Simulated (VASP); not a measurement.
Sn4O7 (a cell with a defect), 11 atoms in the cell. The cell holds a defect, 11 atoms: a = 5.692 Å, b = 5.692 Å, c = 5.692 Å, α = 69.33°, β = 69.33°, γ = 69.33°.  This cell differs from its parent crystal: atoms taken out, atom 11 moved 0.167 of the way to it and -0.167 Å across, host rigid.

* Program: VASP 6.6.1
* Task: single point
* Functional: PBE
* Dispersion: D3(BJ)
* Potentials or basis: VASP PAW PBE potentials, release 64 (Sn_d, O)
* Cutoff: 520 eV
* k mesh: 6 × 6 × 6
* Occupations: gaussian, width 0.05 eV
* Spin: no spin polarisation
* Dipole correction: no
* Charge: 2
* Further INCAR settings: ALGO = Normal; EDIFF = 1e-06; NBANDS = 60; NELECT = 96.0

Potentials or basis: VASP PAW PBE potentials, release 64 (Sn_d, O).

The run is started by

```bash
$ cat potpaw_PBE.64/Sn_d/POTCAR potpaw_PBE.64/O/POTCAR > POTCAR
$ mpirun -np 4 vasp_std > vasp.out
```

Hardware: 4 MPI ranks on Oxide Virtual Turin-like Processor, on a shared host.

Task: How long does it take, and how much memory?

Result: Run time: 7 min on 4 MPI ranks on Oxide Virtual Turin-like Processor, on a shared host, peak memory 0.75 GiB a rank. Counts: scf iterations 17, k points 112.
